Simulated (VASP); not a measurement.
# Te in VASP: notebook

The runs below take Te through single point, with PBEsol.

All numbers are computed with VASP 6.6.1; they aren't measurements. Logs are shortened: lines on timing, memory, paths and dates and some standing lists are left out, and cuts for length are marked.

## 1. The cell of the first run

It takes space group Pmc2_1 (No. 26, orthorhombic). Conventional cell: a = 3.131 Å, b = 4.743 Å, c = 8.986 Å, α = 90.00°, β = 90.00°, γ = 90.00°. Te (site symmetry m) has 6 Te at 3.06 to 3.46 Å within 4.0 Å. Within 4.0 Å of Te (site symmetry m) lie 6 Te at 3.06 to 3.46 Å.

## 2. Single point, PBEsol

Contents of INCAR:

```
SYSTEM = Te
PREC = Accurate
ENCUT = 500
EDIFF = 1E-6
ISMEAR = -1
SIGMA = 0.05
LREAL = .FALSE.
LASPH = .TRUE.
NELM = 120
ALGO = Normal
ISIF = 2
LWAVE = .FALSE.
LCHARG = .FALSE.
GGA = PS
NBANDS = 20
GGA_COMPAT = .FALSE.
```

Contents of KPOINTS:

```
regular mesh
0
G
  8 6 3
  0 0 0
```

Contents of POSCAR:

```
Te
1.0
    3.1307690000      0.0000000000      0.0000000000
    0.0000000000      4.7429080000      0.0000000000
    0.0000000000      0.0000000000      8.9856130000
Te
4
Direct
    0.5000000000      0.0125320000      0.5091860000
    0.5000000000      0.9874680000      0.0091860000
    0.5000000000      0.4547290000      0.2608140000
    0.5000000000      0.5452710000      0.7608140000
```

Potentials or basis: VASP PAW PBE potentials, release 64 (Te).

Started as:

```bash
$ cat potpaw_PBE.64/Te/POTCAR > POTCAR
$ mpirun -np 1 vasp_std > vasp.out
```

OUTCAR:

```text
SYSTEM = Te
   PREC = Accurate
   ENCUT = 500
   EDIFF = 1E-6
   ISMEAR = -1
   LREAL = .FALSE.
   LASPH = .TRUE.
   NELM = 120
   ISIF = 2
   GGA = PS

 ion  position               nearest neighbor table
   1  0.500  0.013  0.509-   3 3.06   4 3.17   4 3.39   3 3.46
   2  0.500  0.987  0.009-   4 3.06   3 3.17   3 3.39   4 3.46
   3  0.500  0.455  0.261-   1 3.06   2 3.17   2 3.39   1 3.46
   4  0.500  0.545  0.761-   2 3.06   1 3.17   1 3.39   2 3.46

  LATTYP: Found a simple orthorhombic cell.
 ALAT       =     3.1307690000
 B/A-ratio  =     1.5149338709
 C/A-ratio  =     2.8700977300

  Lattice vectors:

 A1 = (   3.1307690000,   0.0000000000,   0.0000000000)
 A2 = (   0.0000000000,   4.7429080000,   0.0000000000)
 A3 = (   0.0000000000,   0.0000000000,   8.9856130000)

Analysis of symmetry for initial positions (statically):
=====================================================================
 Subroutine PRICEL returns:
 Original cell was already a primitive cell.

 Routine SETGRP: Setting up the symmetry group for a
 simple orthorhombic supercell.

 Subroutine GETGRP returns: Found  4 space group operations
 (whereof  2 operations were pure point group operations)
 out of a pool of  8 trial point group operations.

The static configuration has the point symmetry C_1h.
 The point group associated with its full space group is C_2v.

Analysis of symmetry for dynamics (positions and initial velocities):
=====================================================================
 Subroutine PRICEL returns:
 Original cell was already a primitive cell.

 Routine SETGRP: Setting up the symmetry group for a
 simple orthorhombic supercell.

 Subroutine GETGRP returns: Found  4 space group operations
 (whereof  2 operations were pure point group operations)
 out of a pool of  8 trial point group operations.

The dynamic configuration has the point symmetry C_1h.
 The point group associated with its full space group is C_2v.

 Subroutine INISYM returns: Found  4 space group operations
 (whereof  2 operations are pure point group operations),
 and found     1 'primitive' translations

----------------------------------------------------------------------------------------

                                     Primitive cell

  volume of cell :     133.4269

  direct lattice vectors                    reciprocal lattice vectors
     3.130769000  0.000000000  0.000000000     0.319410343  0.000000000  0.000000000
     0.000000000  4.742908000  0.000000000     0.000000000  0.210841113  0.000000000
     0.000000000  0.000000000  8.985613000     0.000000000  0.000000000  0.111289013

  length of vectors
     3.130769000  4.742908000  8.985613000     0.319410343  0.210841113  0.111289013

  position of ions in fractional coordinates (direct lattice)
     0.500000000  0.012532000  0.509186000
     0.500000000  0.987468000  0.009186000
     0.500000000  0.454729000  0.260814000
     0.500000000  0.545271000  0.760814000

  ion indices of the primitive-cell ions
   primitive index   ion index
                 1           1
                 2           2
                 3           3
                 4           4

----------------------------------------------------------------------------------------

 KPOINTS: regular mesh

Automatic generation of k-mesh.
 Grid dimensions read from file:
 generate k-points for:    8    6    3

 Generating k-lattice:

  Cartesian coordinates                     Fractional coordinates (reciprocal lattice)
     0.039926293  0.000000000  0.000000000     0.125000000  0.000000000  0.000000000
     0.000000000  0.035140185  0.000000000     0.000000000  0.166666667  0.000000000
     0.000000000  0.000000000  0.037096338     0.000000000  0.000000000  0.333333333

  Length of vectors
     0.039926293  0.035140185  0.037096338

  Shift w.r.t. Gamma in fractional coordinates (k-lattice)
     0.000000000  0.000000000  0.000000000

 Subroutine IBZKPT returns following result:
 ===========================================

 Found     40 irreducible k-points:

 Following reciprocal coordinates:
            Coordinates               Weight
  0.000000  0.000000  0.000000      1.000000
  0.125000  0.000000  0.000000      2.000000
  0.250000  0.000000  0.000000      2.000000
  0.375000  0.000000  0.000000      2.000000
  0.500000  0.000000  0.000000      1.000000
  0.000000  0.166667  0.000000      2.000000
[... 16 lines left out ...]
  0.250000  0.000000  0.333333      4.000000
  0.375000  0.000000  0.333333      4.000000
 [... further k-points ...]
   k-points           NKPTS =     40   k-points in BZ     NKDIM =     40   number of bands    NBANDS=     20
   number of dos      NEDOS =    301   number of ions     NIONS =      4
   total plane-waves  NPLWV =  60480
   dimension x,y,z NGX =    24 NGY =   36 NGZ =   70
   dimension x,y,z NGXF=    48 NGYF=   72 NGZF=  140
   ions per type =               4
   NGX,Y,Z   is equivalent  to a cutoff of  12.74, 12.62, 12.95 a.u.
   NGXF,Y,Z  is equivalent  to a cutoff of  25.49, 25.24, 25.90 a.u.
 SYSTEM =  Te
   PREC   = accura    normal or accurate (medium, high low for compatibility)
   ISTART =      0    job   : 0-new  1-cont  2-samecut
   ICHARG =      2    charge: 1-file 2-atom 10-const
   ISPIN  =      1    spin polarized calculation?
   LNONCOLLINEAR =      F non collinear calculations
   LSORBIT =      F    spin-orbit coupling
   LASPH  =      T    aspherical Exc in radial PAW
   ENCUT  =  500.0 eV  36.75 Ry    6.06 a.u.   5.71  8.65 16.38*2*pi/ulx,y,z
   NELM   =    120;   NELMIN=  2; NELMDL= -5     # of ELM steps
   EDIFF  = 0.1E-05   stopping-criterion for ELM
   LREAL  =      F    real-space projection
   EDIFFG = 0.1E-04   stopping-criterion for IOM
   NSW    =      0    number of steps for IOM
   IBRION =     -1    ionic relax: 0-MD 1-quasi-New 2-CG
   NFREE  =      0    steps in history (QN), initial steepest desc. (CG)
   ISIF   =      2    stress and relaxation
   ISYM   =      2    0-nonsym 1-usesym 2-fastsym
   POTIM  = 0.5000    time-step for ionic-motion
   TEBEG  =    0.0;   TEEND  =   0.0 temperature during run
   PSTRESS=    0.0 pullay stress
   NELECT =      24.0000    total number of electrons
   NUPDOWN=      -1.0000    fix difference up-down
   EMIN   =  10.00;   EMAX   =-10.00  energy-range for DOS
   EFERMI =   0.00;   METHOD = LEGACY
   ISMEAR =    -1;   SIGMA  =   0.05  broadening in eV -4-tet -1-fermi 0-gaus
   EFERMI_NEDOS =   21; number of points for ismear=-14 and -15
   IALGO  =     38    algorithm
   IMIX   =      4    mixing-type and parameters
     AMIX     =   0.40;   BMIX     =  1.00
     AMIX_MAG =   1.60;   BMIX_MAG =  1.00
  volume/ion in A,a.u.               =      33.36       225.10
  Fermi-wavevector in a.u.,A,eV,Ry     =   0.924125  1.746343 11.619473  0.854007
  Thomas-Fermi vector in A             =   2.049837
   LORBIT       =      0    0 simple, 1 ext, 2 COOP (PROOUT), +10 PAW based schemes
   GGA     = PS    functional components
   LHFCALC =     F    Hartree Fock is set to
   AEXX    =    0.0000 exact exchange contribution
   IVDW    =     0    specifies the selected vdW correction
   LEPSILON=     F    determine dielectric tensor
   LRPA    =     F    only Hartree local field effects (RPA)
 non-spin polarized calculation
  energy-cutoff  :      500.00
  volume of cell :      133.43
 maximum number of plane-waves:      3427
 NGX is ok and might be reduce to    24

 number of electron      23.9999998 magnetization

 Free energy of the ion-electron system (eV)
  ---------------------------------------------------
  ext. energy  EPLUGINS =         0.00000000
  ---------------------------------------------------
  free energy    TOTEN  =       -13.94882532 eV

  energy without entropy =      -13.93129381  energy(sigma->0) =      -13.94005957

 E-fermi :   6.0230     XC(G=0):  -9.3281

 val. band max:        5.9719856311   @ k =   0.1250   0.3333   0.3333
 cond. band min:       6.0351192795   @ k =   0.5000   0.3333   0.3333
 fundamental gap:      0.0631336485
 Fermi energy:         6.0229970681

 k-point     1 :       0.0000    0.0000    0.0000
  band No.  band energies     occupation
      1      -7.5091      2.00000
      2      -6.2656      2.00000
      3      -6.1310      2.00000
      4      -4.3572      2.00000
      5       1.5363      2.00000
      6       1.6837      2.00000
[... 12 lines left out ...]
     19      11.7299      0.00000
     20      12.7637      0.00000

 k-point     2 :       0.1250    0.0000    0.0000
  band No.  band energies     occupation
      1      -7.3094      2.00000
      2      -6.0653      2.00000
      3      -5.9299      2.00000
      4      -4.1517      2.00000
      5       1.7210      2.00000
      6       1.8655      2.00000
[... 12 lines left out ...]
     19      11.9563      0.00000
     20      13.7906      0.00000

 k-point     3 :       0.2500    0.0000    0.0000
  band No.  band energies     occupation
      1      -6.7453      2.00000
      2      -5.4984      2.00000
      3      -5.3602      2.00000
      4      -3.5646      2.00000
      5       2.2247      2.00000
      6       2.3597      2.00000
[... 12 lines left out ...]
     19      12.5745      0.00000
     20      12.8821      0.00000

 k-point     4 :       0.3750    0.0000    0.0000
  band No.  band energies     occupation
      1      -5.9848      2.00000
      2      -4.7308      2.00000
      3      -4.5863      2.00000
      4      -2.7489      2.00000
      5       0.9515      2.00000
      6       2.1312      2.00000
[... 429 lines left out ...]
 k-point    23 :       0.2500    0.0000    0.3333
  band No.  band energies     occupation
      1      -6.5887      2.00000
      2      -6.1344      2.00000
      3      -4.5959      2.00000
      4      -3.8677      2.00000
      5       2.3125      2.00000
      6       2.3707      2.00000
[... 12 lines left out ...]
     19      12.9438      0.00000
     20      12.9704      0.00000

 k-point    24 :       0.3750    0.0000    0.3333
  band No.  band energies     occupation
      1      -5.8275      2.00000
      2      -5.3705      2.00000
      3      -3.8116      2.00000
      4      -3.0638      2.00000
      5       1.1024      2.00000
      6       1.5344      2.00000
[... 12 lines left out ...]
     19      11.2134      0.00000
     20      11.2422      0.00000

 [... further k-points ...]

------------------------ aborting loop because EDIFF is reached ----------------------------------------

  FORCE on cell =-STRESS in cart. coord.  units (eV):
  Direction    XX          YY          ZZ          XY          YZ          ZX
  --------------------------------------------------------------------------------------
  -------------------------------------------------------------------------------------
  Total       -2.7765770     -1.4213501     -1.2553572      0.0000000      0.0000000      0.0000000
  in kB      -33.3408651    -17.0674332    -15.0742068      0.0000000      0.0000000      0.0000000
  external PRESSURE =     -21.8275017 kB  Pullay stress =       0.0000000 kB

 VOLUME and BASIS-vectors are now :
 -----------------------------------------------------------------------------
  energy-cutoff  :      500.00
  volume of cell :      133.43
      direct lattice vectors                 reciprocal lattice vectors
     3.130769000  0.000000000  0.000000000     0.319410343  0.000000000  0.000000000
     0.000000000  4.742908000  0.000000000     0.000000000  0.210841113  0.000000000
     0.000000000  0.000000000  8.985613000     0.000000000  0.000000000  0.111289013

 POSITION                                       TOTAL-FORCE (eV/Angst)
 -----------------------------------------------------------------------------------
      1.56538      0.05944      4.57535         0.000000     -0.015866      0.017161
      1.56538      4.68347      0.08254         0.000000      0.015866      0.017161
      1.56538      2.15674      2.34357         0.000000      0.035294     -0.017161
      1.56538      2.58617      6.83638         0.000000     -0.035294     -0.017161
 -----------------------------------------------------------------------------------
    total drift:                               -0.000000      0.000000     -0.000046

  FREE ENERGIE OF THE ION-ELECTRON SYSTEM (eV)
  ---------------------------------------------------
  free  energy   TOTEN  =       -13.9488253179 eV

  energy  without entropy=      -13.9312938146  energy(sigma->0) =      -13.94005957
```

Run time: 76 s. Hardware: 1 thread of Intel Xeon (Emerald Rapids), shared host; peak memory 0.27 GiB.

What came out:

```yaml
Free_energy: -13.9488 eV
Pressure: -2.2 GPa
Largest_force: 0.039 eV/Å
Band_gap_on_the_k_mesh: zero (bands 12 and 13 overlap by 3.68 eV)
```

Forces in eV/Å, atoms in the order of the input:
```
Te   0.000 -0.016  0.017
Te   0.000  0.016  0.017
Te   0.000  0.035 -0.017
Te   0.000 -0.035 -0.017
```

Caveat: the PAW data sets were made with another functional, which shifts forces and pressure a little; spin-orbit coupling is left out, which moves the levels of the heavy elements.

## 3. Single point, PBEsol

Contents of INCAR:

```
ALGO = Normal ; EDIFF = 1E-6
ENCUT = 500 ; GGA = PS
GGA_COMPAT = False ; ISIF = 2
ISMEAR = -1 ; LASPH = True
LCHARG = False ; LREAL = False
LWAVE = False ; NBANDS = 20
NELM = 120 ; PREC = Accurate
SIGMA = 0.05
```

Contents of KPOINTS:

```
k-points
0
Gamma
  8 6 3
```

POSCAR: that of step 2 with these lines changed.

```diff
@@ -8,3 +8,3 @@
 Direct
-    0.5000000000      0.0125320000      0.5091860000
+    0.5000000000      0.0125320000      0.5102988901
     0.5000000000      0.9874680000      0.0091860000
```

Potentials or basis: VASP PAW PBE potentials, release 64 (Te).

Started as:

```bash
$ cat potpaw_PBE.64/Te/POTCAR > POTCAR
$ mpirun -np 1 vasp_std > vasp.out
```

It took 1.7 min on 1 thread of Intel Xeon (Emerald Rapids), shared host; peak memory 0.28 GiB.

It converged, with:

```yaml
Free_energy: -13.9489 eV
Pressure: -2.2 GPa
Largest_force: 0.040 eV/Å
Band_gap_on_the_k_mesh: zero (bands 12 and 13 overlap by 3.69 eV)
```

Forces in eV/Å, atoms in the order of the input:
```
Te   0.000 -0.013 -0.012
Te   0.000  0.023  0.018
Te   0.000  0.030 -0.001
Te   0.000 -0.040 -0.005
```

Stress tensor (GPa, compression positive):
```
-3.33  0.00  0.00
 0.00 -1.72  0.02
 0.00  0.02 -1.51
```

Levels at points of the mesh, in eV from the Fermi level:
| k point | band 9 | band 10 | band 11 | band 12 | band 13 | band 14 | band 15 | band 16 |
| --- | --- | --- | --- | --- | --- | --- | --- | --- |
| (0.00, 0.00, 0.00) | -2.62 | -2.45 | 0.91 | 1.05 | 1.77 | 2.26 | 2.85 | 2.93 |
| (0.50, 0.00, 0.00) | -2.83 | -2.74 | -1.00 | -0.81 | -0.77 | -0.74 | 2.47 | 2.63 |
| (0.00, 0.50, 0.00) | -2.34 | -2.33 | 2.09 | 2.15 | 2.57 | 2.78 | 3.06 | 3.30 |
| (0.50, 0.50, 0.00) | -4.05 | -3.96 | -0.75 | -0.72 | -0.50 | -0.49 | 2.22 | 2.22 |

Caveat: the PAW data sets were made with another functional, which shifts forces and pressure a little; spin-orbit coupling is left out, which moves the levels of the heavy elements.

(Continued in part 2 of 2.)

The gap in the log of VASP goes by the Fermi energy; the results here count the filled bands.